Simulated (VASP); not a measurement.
# GdSi3 (Pm-3m) in VASP: single point with PBE

Aim: the single point of GdSi3 with PBE.

Everything below comes from runs of VASP 6.6.1. Logs are shortened: lines on timing, memory, paths and dates and some standing lists are left out, and cuts for length are marked.

**1. The cell of the first run**

Symmetry: Pm-3m, No. 221, cubic system. Conventional cell: a = 4.143 Å, b = 4.143 Å, c = 4.143 Å, α = 90.00°, β = 90.00°, γ = 90.00°. Within 3.9 Å of Gd (site symmetry m-3m) lie 12 Si at 2.93 Å. Within 3.9 Å of Si (site symmetry 4/mmm) lie 4 Gd at 2.93 Å and 8 Si at 2.93 Å.

**2. Single point, PBE, collinear spin, antiferromagnetic start**

INCAR

```
SYSTEM = GdSi3
ALGO = Normal
EDIFF = 1E-6
ENCUT = 520
GGA = PE
ISIF = 2
ISMEAR = 0
ISPIN = 2
LASPH = .TRUE.
LCHARG = .FALSE.
LMAXMIX = 6
LORBIT = 11
LREAL = .FALSE.
LWAVE = .FALSE.
MAGMOM = 7 -7 0 0 0 0 0 0
NBANDS = 44
NELM = 150
PREC = Accurate
SIGMA = 0.05
```

KPOINTS

```
k-points
0
G
  8 8 4
  0 0 0
```

POSCAR

```
GdSi3
1.0
    4.1427870203      0.0000000000      4.1427870203
    0.0000000000      4.1427870203      4.1427870203
    0.0000000000      0.0000000000      8.2855740406
Gd Si
2 6
Direct
    0.0000000000      0.0000000000      0.0000000000
    0.0000000000      0.0000000000      0.5000000000
    0.0000000000      0.5000000000      0.0000000000
    0.5000000000      0.5000000000      0.5000000000
    0.5000000000      0.0000000000      0.0000000000
    0.0000000000      0.5000000000      0.5000000000
    0.5000000000      0.5000000000      0.0000000000
    0.5000000000      0.0000000000      0.5000000000
```

Potentials or basis: VASP PAW PBE potentials, release 64 (Gd, Si).

Launch:

```bash
> cat potpaw_PBE.64/Gd/POTCAR potpaw_PBE.64/Si/POTCAR > POTCAR
> mpirun -np 1 vasp_std > vasp.out
```

OUTCAR:

```text
SYSTEM = GdSi3
   EDIFF = 1E-6
   ENCUT = 520
   GGA = PE
   ISIF = 2
   ISMEAR = 0
   ISPIN = 2
   LASPH = .TRUE.
   LORBIT = 11
   LREAL = .FALSE.
   NELM = 150
   PREC = Accurate

 ion  position               nearest neighbor table
   1  0.000  0.000  0.000-   3 2.93   5 2.93   4 2.93   6 2.93   8 2.93   3 2.93   6 2.93   7 2.93
                             5 2.93   7 2.93   8 2.93   4 2.93
   2  0.000  0.000  0.500-   6 2.93   8 2.93   3 2.93   5 2.93   7 2.93   3 2.93   4 2.93   6 2.93
                             4 2.93   5 2.93   8 2.93   7 2.93
   3  0.000  0.500  0.000-   1 2.93   7 2.93   2 2.93   4 2.93   8 2.93   1 2.93   2 2.93   5 2.93
                             4 2.93   5 2.93   7 2.93   8 2.93
   4  0.500  0.500  0.500-   6 2.93   8 2.93   1 2.93   3 2.93   5 2.93   2 2.93   5 2.93   8 2.93
                             2 2.93   3 2.93   6 2.93   1 2.93
   5  0.500  0.000  0.000-   1 2.93   7 2.93   2 2.93   4 2.93   6 2.93   3 2.93   4 2.93   7 2.93
                             1 2.93   2 2.93   3 2.93   6 2.93
   6  0.000  0.500  0.500-   2 2.93   4 2.93   1 2.93   5 2.93   7 2.93   1 2.93   2 2.93   8 2.93
                             4 2.93   7 2.93   8 2.93   5 2.93
   7  0.500  0.500  0.000-   3 2.93   5 2.93   2 2.93   6 2.93   8 2.93   1 2.93   5 2.93   8 2.93
                             1 2.93   3 2.93   6 2.93   2 2.93
   8  0.500  0.000  0.500-   2 2.93   4 2.93   1 2.93   3 2.93   7 2.93   4 2.93   6 2.93   7 2.93
                             1 2.93   2 2.93   6 2.93   3 2.93

  LATTYP: Found a face centered cubic cell.
 ALAT       =     8.2855740406

  Lattice vectors:

 A1 = (   4.1427870203,  -4.1427870203,   0.0000000000)
 A2 = (   4.1427870203,   0.0000000000,   4.1427870203)
 A3 = (   0.0000000000,  -4.1427870203,   4.1427870203)

Analysis of symmetry for initial positions (statically):
=====================================================================
 Subroutine PRICEL returns following result:

  LATTYP: Found a simple cubic cell.
 ALAT       =     4.1427870203
[... 12 lines left out ...]
 Subroutine GETGRP returns: Found 48 space group operations
 (whereof 48 operations were pure point group operations)
 out of a pool of 48 trial point group operations.

The static configuration has the point symmetry O_h .

Analysis of symmetry for dynamics (positions and initial velocities):
=====================================================================
 Subroutine PRICEL returns following result:

  LATTYP: Found a simple cubic cell.
 ALAT       =     4.1427870203
[... 12 lines left out ...]
 Subroutine GETGRP returns: Found 48 space group operations
 (whereof 48 operations were pure point group operations)
 out of a pool of 48 trial point group operations.

The dynamic configuration has the point symmetry O_h .

Analysis of structural, dynamic, and magnetic symmetry:
=====================================================================
 Subroutine PRICEL returns following result:

  LATTYP: Found a simple cubic cell.
 ALAT       =     4.1427870203
[... 12 lines left out ...]
 Subroutine GETGRP returns: Found 48 space group operations
 (whereof 48 operations were pure point group operations)
 out of a pool of 48 trial point group operations.

The overall configuration has the point symmetry O_h .

 Subroutine INISYM returns: Found 48 space group operations
 (whereof 48 operations are pure point group operations),
 and found     2 'primitive' translations

----------------------------------------------------------------------------------------

                                     Primitive cell

  volume of cell :      71.1013

  direct lattice vectors                    reciprocal lattice vectors
     0.000000000 -4.142787020  0.000000000     0.000000000 -0.241383396  0.000000000
     4.142787020  0.000000000  0.000000000     0.241383396  0.000000000  0.000000000
     0.000000000  0.000000000  4.142787020     0.000000000  0.000000000  0.241383396

  length of vectors
     4.142787020  4.142787020  4.142787020     0.241383396  0.241383396  0.241383396

  position of ions in fractional coordinates (direct lattice)
     0.000000000  0.000000000  0.000000000
     0.500000000  0.000000000  0.500000000
     0.500000000  0.500000000  1.000000000
[... 64 lines left out ...]
 SYSTEM =  GdSi3
   PREC   = accura    normal or accurate (medium, high low for compatibility)
   ISTART =      0    job   : 0-new  1-cont  2-samecut
   ICHARG =      2    charge: 1-file 2-atom 10-const
   ISPIN  =      2    spin polarized calculation?
   LNONCOLLINEAR =      F non collinear calculations
   LSORBIT =      F    spin-orbit coupling
   LASPH  =      T    aspherical Exc in radial PAW
   ENCUT  =  520.0 eV  38.22 Ry    6.18 a.u.  10.89 10.89 15.41*2*pi/ulx,y,z
   NELM   =    150;   NELMIN=  2; NELMDL= -5     # of ELM steps
   EDIFF  = 0.1E-05   stopping-criterion for ELM
   LREAL  =      F    real-space projection
   EDIFFG = 0.1E-04   stopping-criterion for IOM
   NSW    =      0    number of steps for IOM
   IBRION =     -1    ionic relax: 0-MD 1-quasi-New 2-CG
   NFREE  =      0    steps in history (QN), initial steepest desc. (CG)
   ISIF   =      2    stress and relaxation
   ISYM   =      2    0-nonsym 1-usesym 2-fastsym
   POTIM  = 0.5000    time-step for ionic-motion
   TEBEG  =    0.0;   TEEND  =   0.0 temperature during run
   PSTRESS=    0.0 pullay stress
   NELECT =      60.0000    total number of electrons
   NUPDOWN=      -1.0000    fix difference up-down
   EMIN   =  10.00;   EMAX   =-10.00  energy-range for DOS
   EFERMI =   0.00;   METHOD = LEGACY
   ISMEAR =     0;   SIGMA  =   0.05  broadening in eV -4-tet -1-fermi 0-gaus
   EFERMI_NEDOS =   21; number of points for ismear=-14 and -15
   IALGO  =     38    algorithm
   IMIX   =      4    mixing-type and parameters
     AMIX     =   0.40;   BMIX     =  1.00
     AMIX_MAG =   1.60;   BMIX_MAG =  1.00
  volume/ion in A,a.u.               =      17.78       119.95
  Fermi-wavevector in a.u.,A,eV,Ry     =   1.227880  2.320357 20.513363  1.507690
  Thomas-Fermi vector in A             =   2.362827
   LORBIT       =     11    0 simple, 1 ext, 2 COOP (PROOUT), +10 PAW based schemes
   GGA     = PE    functional components
   LHFCALC =     F    Hartree Fock is set to
   AEXX    =    0.0000 exact exchange contribution
   IVDW    =     0    specifies the selected vdW correction
   LEPSILON=     F    determine dielectric tensor
   LRPA    =     F    only Hartree local field effects (RPA)
 spin polarized calculation
 Gauss-broadening in eV      SIGMA  =   0.05
  energy-cutoff  :      520.00
  volume of cell :      142.20
 maximum number of plane-waves:      3860
 NGX is ok and might be reduce to    48

 number of electron      59.9999996 magnetization       0.0000000

 number of electron      59.9999996 magnetization      -0.0000000

 Free energy of the ion-electron system (eV)
  ---------------------------------------------------
  ext. energy  EPLUGINS =         0.00000000
  ---------------------------------------------------
  free energy    TOTEN  =       -57.78429590 eV

  energy without entropy =      -57.77668420  energy(sigma->0) =      -57.78049005

 E-fermi :   7.4483     XC(G=0): -11.0775

 val. band max:        7.4437624911   @ k =   0.3750   0.1250   0.0000
 cond. band min:       7.4578357010   @ k =   0.1250   0.1250   0.0000
 fundamental gap:      0.0140732099
 Fermi energy:         7.4483188035

 spin component 1

 k-point     1 :       0.0000    0.0000    0.0000
  band No.  band energies     occupation
      1     -36.9310      1.00000
      2     -33.8665      1.00000
      3     -14.5233      1.00000
      4     -14.5233      1.00000
      5     -14.5233      1.00000
      6     -12.4293      1.00000
[... 844 lines left out ...]
     41      10.0469      0.00000
     42      10.4535      0.00000
 Fermi energy:         7.4483188035

 spin component 2

 k-point     1 :       0.0000    0.0000    0.0000
  band No.  band energies     occupation
      1     -36.9310      1.00000
      2     -33.8665      1.00000
      3     -14.5233      1.00000
      4     -14.5233      1.00000
      5     -14.5233      1.00000
      6     -12.4293      1.00000
[... 844 lines left out ...]
     41      10.0469      0.00000
     42      10.4535      0.00000
 [bands above 42 left out]

------------------------ aborting loop because EDIFF is reached ----------------------------------------

  FORCE on cell =-STRESS in cart. coord.  units (eV):
  Direction    XX          YY          ZZ          XY          YZ          ZX
  --------------------------------------------------------------------------------------
  -------------------------------------------------------------------------------------
  Total        0.0056800      0.0056800      0.0056800      0.0000000     -0.0000000      0.0000000
  in kB        0.0639956      0.0639956      0.0639956      0.0000000     -0.0000000      0.0000000
  external PRESSURE =       0.0639956 kB  Pullay stress =       0.0000000 kB

 VOLUME and BASIS-vectors are now :
 -----------------------------------------------------------------------------
  energy-cutoff  :      520.00
  volume of cell :      142.20
      direct lattice vectors                 reciprocal lattice vectors
     4.142787020  0.000000000  4.142787020     0.241383396  0.000000000  0.000000000
     0.000000000  4.142787020  4.142787020     0.000000000  0.241383396  0.000000000
     0.000000000  0.000000000  8.285574041    -0.120691698 -0.120691698  0.120691698

 POSITION                                       TOTAL-FORCE (eV/Angst)
 -----------------------------------------------------------------------------------
      0.00000      0.00000      0.00000        -0.000000      0.000000     -0.000000
      0.00000      0.00000      4.14279        -0.000000      0.000000      0.000000
      0.00000      2.07139      2.07139        -0.000000     -0.000000     -0.000000
      2.07139      2.07139      8.28557         0.000000     -0.000000     -0.000000
      2.07139      0.00000      2.07139         0.000000      0.000000      0.000000
      0.00000      2.07139      6.21418        -0.000000      0.000000     -0.000000
      2.07139      2.07139      4.14279         0.000000     -0.000000      0.000000
      2.07139      0.00000      6.21418         0.000000      0.000000     -0.000000
 -----------------------------------------------------------------------------------
    total drift:                                0.000000      0.000000     -0.000000

  FREE ENERGIE OF THE ION-ELECTRON SYSTEM (eV)
  ---------------------------------------------------
  free  energy   TOTEN  =       -57.7842958982 eV

  energy  without entropy=      -57.7766842045  energy(sigma->0) =      -57.78049005

 total charge

# of ion       s       p       d       f       tot
--------------------------------------------------
    1        2.029   5.608   0.675   7.049  15.360
    2        2.029   5.608   0.675   7.049  15.360
    3        0.826   0.748   0.000   0.000   1.575
    4        0.826   0.748   0.000   0.000   1.575
    5        0.826   0.748   0.000   0.000   1.575
    6        0.826   0.748   0.000   0.000   1.575
    7        0.826   0.748   0.000   0.000   1.575
    8        0.826   0.748   0.000   0.000   1.575
--------------------------------------------------
tot          9.015  15.706   1.349  14.098  40.168

 magnetization (x)

# of ion       s       p       d       f       tot
--------------------------------------------------
    1       -0.005  -0.076   0.073   6.694   6.685
    2        0.005   0.076  -0.073  -6.694  -6.685
    3        0.000   0.000   0.000   0.000   0.000
    4        0.000   0.000   0.000   0.000   0.000
    5        0.000   0.000   0.000   0.000   0.000
    6        0.000   0.000   0.000   0.000   0.000
    7        0.000   0.000   0.000   0.000   0.000
    8        0.000   0.000   0.000   0.000   0.000
--------------------------------------------------
tot          0.000   0.000   0.000   0.000   0.000
```

It took 15 min on 1 thread of Intel Xeon 6975P-C (Granite Rapids), shared host; peak memory 0.57 GiB.

What came out:

```
Free energy                                           : -57.7843 eV
Pressure                                              : 0.0 GPa
Band gap on the k mesh                                : zero (filled and empty bands overlap)
Net moment                                            : 0.00 μB per cell
Site moments                                          : Gd +6.68, -6.68; Si +0.00 μB
Valence electrons inside the program's atomic spheres : Gd 15.36; Si 1.57
```

Caveat: the antiferromagnetic order is the one typed at the start, and another may lie lower; spin-orbit coupling is left out, which moves the levels of the heavy elements; semilocal functionals describe open f shells poorly, which spoils levels, moments and volumes.
